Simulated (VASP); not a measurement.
# NiO (Fm-3m) in VASP: single point with PBE+U

Aim: the single point of NiO with PBE+U.

All numbers are computed with VASP 6.6.1; they aren't measurements. Logs are shortened: lines on timing, memory, paths and dates and some standing lists are left out, and cuts for length are marked.

### 1 The cell of the first run

Symmetry: Fm-3m, No. 225, cubic system. The conventional cell has a = 4.045 Å, b = 4.045 Å, c = 4.045 Å, α = 90.00°, β = 90.00°, γ = 90.00°. Within 2.7 Å of Ni (site symmetry m-3m) lie 6 O at 2.02 Å. O (site symmetry m-3m) has 6 Ni at 2.02 Å within 2.7 Å.

### 2 Single point, PBE+U, collinear spin, ferromagnetic start

INCAR

```
PREC     = Accurate       # precision mode
ENCUT    = 600            # plane-wave cutoff, eV
EDIFF    = 1E-6           # SCF threshold, eV
ISMEAR   = -1             # smearing method
SIGMA    = 0.1            # smearing width, eV
LREAL    = F              # projectors in reciprocal space
LASPH    = T              # aspherical terms in the spheres
NELM     = 200            # most SCF steps
ALGO     = Normal         # electronic algorithm
ISIF     = 2              # what is computed and relaxed
LWAVE    = F              # write WAVECAR
LCHARG   = F              # write CHGCAR
ISPIN    = 2              # spin polarisation
MAGMOM   = 1.83 1.83 0.3 0.3 # initial moments
LORBIT   = 11             # projections on sites
LMAXMIX  = 4              # l up to which the mixer works
LDAU     = T              # DFT+U
LDAUTYPE = 2            
LDAUL    = 2 -1           # shell
LDAUU    = 4 0            # U, eV
LDAUJ    = 0 0          
LDAUPRINT= 1            
GGA      = PE             # functional
NBANDS   = 28             # bands
GGA_COMPAT= F
```

KPOINTS

```
regular mesh
0
Gamma
  4 4 4
```

POSCAR

```
NiO
1.0
    4.0449000000      2.0224500000      2.0224500000
    2.0224500000      4.0449000000      2.0224500000
    2.0224500000      2.0224500000      4.0449000000
Ni O
2 2
Direct
    0.0000000000      0.0000000000      0.0000000000
    0.5000000000      0.5000000000      0.5000000000
    0.2500000000      0.2500000000      0.2500000000
    0.7500000000      0.7500000000      0.7500000000
```

Potentials or basis: VASP PAW PBE potentials, release 64 (Ni, O).

Launch:

```
$ cat potpaw_PBE.64/Ni/POTCAR potpaw_PBE.64/O/POTCAR > POTCAR
$ mpirun -np 1 vasp_std > vasp.out
```

OUTCAR:

```text
PREC = Accurate
   ENCUT = 600
   EDIFF = 1E-6
   ISMEAR = -1
   LREAL = F
   LASPH = T
   NELM = 200
   ISIF = 2
   ISPIN = 2
   LORBIT = 11
   GGA = PE

 ion  position               nearest neighbor table
   1  0.000  0.000  0.000-   4 2.02   4 2.02   4 2.02   3 2.02   3 2.02   3 2.02   2 2.86   2 2.86
                             2 2.86   2 2.86   2 2.86   2 2.86
   2  0.500  0.500  0.500-   3 2.02   3 2.02   3 2.02   4 2.02   4 2.02   4 2.02   1 2.86   1 2.86
                             1 2.86   1 2.86   1 2.86   1 2.86
   3  0.250  0.250  0.250-   1 2.02   1 2.02   1 2.02   2 2.02   2 2.02   2 2.02
   4  0.750  0.750  0.750-   2 2.02   2 2.02   2 2.02   1 2.02   1 2.02   1 2.02

  LATTYP: Found a trigonal (rhomboedric) cell.
 ALAT       =     4.9539705303
 COS(alpha) =     0.8333333333

  Lattice vectors:

 A1 = (   4.0449000000,   2.0224500000,   2.0224500000)
 A2 = (   2.0224500000,   4.0449000000,   2.0224500000)
 A3 = (   2.0224500000,   2.0224500000,   4.0449000000)

Analysis of symmetry for initial positions (statically):
=====================================================================
 Subroutine PRICEL returns following result:

  LATTYP: Found a face centered cubic cell.
 ALAT       =     4.0449000000
[... 12 lines left out ...]
 Subroutine GETGRP returns: Found 12 space group operations
 (whereof 12 operations were pure point group operations)
 out of a pool of 12 trial point group operations.

The static configuration has the point symmetry D_3d.

Analysis of symmetry for dynamics (positions and initial velocities):
=====================================================================
 Subroutine PRICEL returns following result:

  LATTYP: Found a face centered cubic cell.
 ALAT       =     4.0449000000
[... 12 lines left out ...]
 Subroutine GETGRP returns: Found 12 space group operations
 (whereof 12 operations were pure point group operations)
 out of a pool of 12 trial point group operations.

The dynamic configuration has the point symmetry D_3d.

Analysis of structural, dynamic, and magnetic symmetry:
=====================================================================
 Subroutine PRICEL returns following result:

  LATTYP: Found a face centered cubic cell.
 ALAT       =     4.0449000000
[... 12 lines left out ...]
 Subroutine GETGRP returns: Found 12 space group operations
 (whereof 12 operations were pure point group operations)
 out of a pool of 12 trial point group operations.

The overall configuration has the point symmetry D_3d.

 Subroutine INISYM returns: Found 12 space group operations
 (whereof 12 operations are pure point group operations),
 and found     2 'primitive' translations

----------------------------------------------------------------------------------------

                                     Primitive cell

  volume of cell :      16.5449

  direct lattice vectors                    reciprocal lattice vectors
     0.000000000 -2.022450000  2.022450000     0.247224900 -0.247224900  0.247224900
    -2.022450000  0.000000000  2.022450000    -0.247224900  0.247224900  0.247224900
    -2.022450000 -2.022450000  0.000000000    -0.247224900 -0.247224900 -0.247224900

  length of vectors
     2.860176219  2.860176219  2.860176219     0.428206089  0.428206089  0.428206089

  position of ions in fractional coordinates (direct lattice)
     0.000000000  0.000000000  0.000000000
     0.500000000  0.500000000  0.500000000

  ion indices of the primitive-cell ions
   primitive index   ion index
                 1           1
                 2           3

----------------------------------------------------------------------------------------
[... 125 lines left out ...]
  o =  0.9775  v =  0.0000  0.0000  0.0000  0.0000  0.0000 -0.5774 -0.5774 -0.0000 -0.5774 -0.0000      0.0000  0.0000  0.0000  0.0000  0.0000  0.0000  0.0000  0.0000  0.0000  0.0000
  o =  0.9802  v =  0.5774  0.5774  0.0000  0.5774 -0.0000  0.0000  0.0000  0.0000  0.0000  0.0000      0.0000  0.0000  0.0000  0.0000  0.0000  0.0000  0.0000  0.0000  0.0000  0.0000
  o =  0.9802  v =  0.0482 -0.7300 -0.0000  0.6818  0.0005  0.0000  0.0000  0.0000  0.0000  0.0000      0.0000  0.0000  0.0000  0.0000  0.0000  0.0000  0.0000  0.0000  0.0000  0.0000
  o =  0.9802  v =  0.8151 -0.3658 -0.0005 -0.4492 -0.0000  0.0000  0.0000  0.0000  0.0000  0.0000      0.0000  0.0000  0.0000  0.0000  0.0000  0.0000  0.0000  0.0000  0.0000  0.0000
  o =  1.0428  v =  0.0000  0.0003 -0.0000 -0.0003  1.0000  0.0000  0.0000  0.0000  0.0000  0.0000      0.0000  0.0000  0.0000  0.0000  0.0000  0.0000  0.0000  0.0000  0.0000  0.0000
  o =  1.0428  v =  0.0004 -0.0002  1.0000 -0.0002  0.0000  0.0000  0.0000  0.0000  0.0000  0.0000      0.0000  0.0000  0.0000  0.0000  0.0000  0.0000  0.0000  0.0000  0.0000  0.0000

atom =   2  type =  1  l = 2

 onsite density matrix

spin component  1

  0.9802 -0.0000  0.0000 -0.0000  0.0000
 -0.0000  0.9802 -0.0000 -0.0000  0.0000
  0.0000 -0.0000  1.0428 -0.0000  0.0000
 -0.0000 -0.0000 -0.0000  0.9802 -0.0000
  0.0000  0.0000  0.0000 -0.0000  1.0428

spin component  2

  0.9775  0.0000 -0.0000  0.0000 -0.0000
  0.0000  0.9775  0.0000  0.0000 -0.0000
 -0.0000  0.0000  0.1893  0.0000  0.0000
  0.0000  0.0000  0.0000  0.9775  0.0000
 -0.0000 -0.0000  0.0000  0.0000  0.1893

 occupancies and eigenvectors

  o =  0.1893  v =  0.0000  0.0000  0.0000  0.0000  0.0000 -0.0000  0.0000 -0.0002 -0.0000  1.0000      0.0000  0.0000  0.0000  0.0000  0.0000  0.0000  0.0000  0.0000  0.0000  0.0000
  o =  0.1893  v =  0.0000  0.0000  0.0000  0.0000  0.0000 -0.0001  0.0000 -1.0000  0.0000 -0.0002      0.0000  0.0000  0.0000  0.0000  0.0000  0.0000  0.0000  0.0000  0.0000  0.0000
  o =  0.9775  v =  0.0000  0.0000  0.0000  0.0000  0.0000  0.1257  0.6358 -0.0000 -0.7615 -0.0001      0.0000  0.0000  0.0000  0.0000  0.0000  0.0000  0.0000  0.0000  0.0000  0.0000
  o =  0.9775  v =  0.0000  0.0000  0.0000  0.0000  0.0000  0.8068 -0.5122 -0.0001 -0.2945  0.0000      0.0000  0.0000  0.0000  0.0000  0.0000  0.0000  0.0000  0.0000  0.0000  0.0000
  o =  0.9775  v =  0.0000  0.0000  0.0000  0.0000  0.0000 -0.5774 -0.5774  0.0000 -0.5774  0.0000      0.0000  0.0000  0.0000  0.0000  0.0000  0.0000  0.0000  0.0000  0.0000  0.0000
  o =  0.9802  v =  0.5774  0.5774  0.0000  0.5774  0.0000  0.0000  0.0000  0.0000  0.0000  0.0000      0.0000  0.0000  0.0000  0.0000  0.0000  0.0000  0.0000  0.0000  0.0000  0.0000
  o =  0.9802  v =  0.0000 -0.7071 -0.0000  0.7071  0.0005  0.0000  0.0000  0.0000  0.0000  0.0000      0.0000  0.0000  0.0000  0.0000  0.0000  0.0000  0.0000  0.0000  0.0000  0.0000
  o =  0.9802  v =  0.8165 -0.4082 -0.0005 -0.4082 -0.0000  0.0000  0.0000  0.0000  0.0000  0.0000      0.0000  0.0000  0.0000  0.0000  0.0000  0.0000  0.0000  0.0000  0.0000  0.0000
  o =  1.0428  v =  0.0000  0.0003 -0.0000 -0.0003  1.0000  0.0000  0.0000  0.0000  0.0000  0.0000      0.0000  0.0000  0.0000  0.0000  0.0000  0.0000  0.0000  0.0000  0.0000  0.0000
  o =  1.0428  v = -0.0004  0.0002 -1.0000  0.0002 -0.0000  0.0000  0.0000  0.0000  0.0000  0.0000      0.0000  0.0000  0.0000  0.0000  0.0000  0.0000  0.0000  0.0000  0.0000  0.0000

 number of electron      31.9999993 magnetization       3.9991927

 Free energy of the ion-electron system (eV)
  ---------------------------------------------------
  ext. energy  EPLUGINS =         0.00000000
  ---------------------------------------------------
  free energy    TOTEN  =       -20.66894399 eV

  energy without entropy =      -20.66839191  energy(sigma->0) =      -20.66866795

 E-fermi :   9.3282     XC(G=0): -13.2255

 val. band max:        8.7298370664   @ k =   0.5000   0.5000   0.0000
 cond. band min:       9.7842041486   @ k =   0.0000   0.0000   0.0000
 fundamental gap:      1.0543670821
 Fermi energy:         9.3282192209

 spin component 1

 k-point     1 :       0.0000    0.0000    0.0000
  band No.  band energies     occupation
      1     -11.6914      1.00000
      2      -9.9653      1.00000
      3      -0.0696      1.00000
      4       1.3289      1.00000
      5       1.3289      1.00000
      6       3.3640      1.00000
[... 392 lines left out ...]
     27      30.6554      0.00000
     28      30.6554      0.00000
 Fermi energy:         9.3282192209

 spin component 2

 k-point     1 :       0.0000    0.0000    0.0000
  band No.  band energies     occupation
      1     -11.2843      1.00000
      2      -9.5172      1.00000
      3       0.3513      1.00000
      4       4.1234      1.00000
      5       4.1237      1.00000
      6       5.2017      1.00000
[... 392 lines left out ...]
     27      31.0054      0.00000
     28      31.0054      0.00000

------------------------ aborting loop because EDIFF is reached ----------------------------------------

  FORCE on cell =-STRESS in cart. coord.  units (eV):
  Direction    XX          YY          ZZ          XY          YZ          ZX
  --------------------------------------------------------------------------------------
  -------------------------------------------------------------------------------------
  Total        6.0106956      6.0106956      6.0106956     -0.0085283     -0.0085283     -0.0085283
  in kB      291.0328061    291.0328061    291.0328061     -0.4129307     -0.4129307     -0.4129307
  external PRESSURE =     291.0328061 kB  Pullay stress =       0.0000000 kB

 VOLUME and BASIS-vectors are now :
 -----------------------------------------------------------------------------
  energy-cutoff  :      600.00
  volume of cell :       33.09
      direct lattice vectors                 reciprocal lattice vectors
     4.044900000  2.022450000  2.022450000     0.370837351 -0.123612450 -0.123612450
     2.022450000  4.044900000  2.022450000    -0.123612450  0.370837351 -0.123612450
     2.022450000  2.022450000  4.044900000    -0.123612450 -0.123612450  0.370837351

 POSITION                                       TOTAL-FORCE (eV/Angst)
 -----------------------------------------------------------------------------------
      0.00000      0.00000      0.00000         0.000000      0.000000     -0.000000
      4.04490      4.04490      4.04490        -0.000000      0.000000     -0.000000
      2.02245      2.02245      2.02245        -0.000000      0.000000      0.000000
      6.06735      6.06735      6.06735         0.000000     -0.000000      0.000000
 -----------------------------------------------------------------------------------
    total drift:                                0.000000     -0.000000     -0.000000

  FREE ENERGIE OF THE ION-ELECTRON SYSTEM (eV)
  ---------------------------------------------------
  free  energy   TOTEN  =       -20.6689439930 eV

  energy  without entropy=      -20.6683919146  energy(sigma->0) =      -20.66866795

 total charge

# of ion       s       p       d       tot
------------------------------------------
    1        0.374   0.504   8.306   9.184
    2        0.374   0.504   8.306   9.184
    3        1.545   3.533   0.000   5.078
    4        1.545   3.533   0.000   5.078
--------------------------------------------------
tot          3.839   8.073  16.612  28.524

 magnetization (x)

# of ion       s       p       d       tot
------------------------------------------
    1        0.011   0.015   1.713   1.740
    2        0.011   0.015   1.713   1.740
    3        0.025   0.217   0.000   0.242
    4        0.025   0.217   0.000   0.242
--------------------------------------------------
tot          0.073   0.464   3.427   3.964
```

Wall time 75 s (1 thread of Intel Xeon 8481C, shared host); peak memory 0.28 GiB.

What came out:

```yaml
Free_energy: -20.6689 eV
Pressure: 29.1 GPa
Band_gap_on_the_k_mesh: 1.05 eV
Net_moment: 4.00 μB per cell
Site_moments: Ni +1.74; O +0.24 μB
Valence_electrons_inside_the_program's_atomic_spheres: Ni 9.18; O 5.08
```

Levels at points of the mesh, in eV from the valence-band top:
Spin up:
```csv
k point,band 16,band 17,band 18,band 19,band 20,band 21
"(0.00, 0.00, 0.00)",-2.43,0.00,0.00,2.85,6.49,11.63
"(0.50, 0.00, 0.00)",-1.92,-1.51,-1.51,8.71,8.71,10.93
"(0.50, 0.50, 0.00)",-2.68,0.00,0.00,6.49,7.31,11.63
"(0.50, 0.50, 0.50)",-0.99,-0.99,-0.99,5.59,5.59,12.95
```
Spin down:
```csv
k point,band 11,band 12,band 13,band 14,band 15,band 16,band 17,band 18
"(0.00, 0.00, 0.00)",-1.95,-1.95,-1.95,-1.72,1.05,1.05,3.23,4.03
"(0.50, 0.00, 0.00)",-2.17,-2.17,-1.94,-1.94,2.74,2.74,2.83,2.83
"(0.50, 0.50, 0.00)",-2.34,-2.15,-2.14,-1.72,1.58,2.28,4.03,4.03
"(0.50, 0.50, 0.50)",-2.39,-2.39,-2.22,-2.22,2.72,2.72,2.72,2.72
```

Eigenvalues of the final occupation matrices:
```tsv
site	spin	trace	eigenvalues
site 1 d	1	5.03	0.98 0.98 0.98 1.04 1.04
site 1 d	2	3.31	0.19 0.19 0.98 0.98 0.98
site 2 d	1	5.03	0.98 0.98 0.98 1.04 1.04
site 2 d	2	3.31	0.19 0.19 0.98 0.98 0.98
```

Caveat: the k points lie up to 0.64 Å⁻¹ apart.
